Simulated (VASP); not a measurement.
Set up this calculation in VASP 6.6.1, as the native input.

```yaml
Task: single point
Functional: PBEsol
Potentials_or_basis: VASP PAW PBE potentials, release 64 (Cu, Te)
Cutoff: 600 eV
k_mesh: 4 × 4 × 4
Occupations: gaussian, width 0.1 eV
Spin: no spin polarisation
Dipole_correction: no
Further_INCAR_settings: ALGO = Normal; EDIFF = 1e-06; NBANDS = 28
```

The structure of Cu3Te lies in POSCAR:

```
Cu3Te
1.0
    3.9466620000      0.0000000000      0.0000000000
    0.0000000000      3.9466620000      0.0000000000
    0.0000000000      0.0000000000      3.9466620000
Cu Te
3 1
Direct
    0.0000000000      0.5000000000      0.5000000000
    0.5000000000      0.0000000000      0.5000000000
    0.5000000000      0.5000000000      0.0000000000
    0.0000000000      0.0000000000      0.0000000000
```

The input as run:

INCAR

```
PREC = Accurate ; ENCUT = 600
EDIFF = 1E-6 ; ISMEAR = 0
SIGMA = 0.1 ; LREAL = F
LASPH = T ; NELM = 120
ALGO = Normal ; ISIF = 2
LWAVE = F ; LCHARG = F
GGA = PS ; NBANDS = 28
GGA_COMPAT = F
```

KPOINTS

```
regular mesh
0
Gamma
  4 4 4
```

Potentials or basis: VASP PAW PBE potentials, release 64 (Cu, Te).

Launch:

```sh
$ cat potpaw_PBE.64/Cu/POTCAR potpaw_PBE.64/Te/POTCAR > POTCAR
$ mpirun -np 1 vasp_std > vasp.out
```

Results of the run:

The pressure is -4.0 GPa and the band gap on the k mesh is zero (an odd number of electrons rules out a gap without spin polarisation).

Caveat: the k points lie up to 0.40 Å⁻¹ apart, too coarse for converged energies and pressures of a metal; the PAW data sets were made with another functional, which shifts forces and pressure a little; spin-orbit coupling is left out, which moves the levels of the heavy elements.

It took 30 s on 1 thread of Intel Xeon 8481C, on a shared host, peak memory 0.18 GiB.
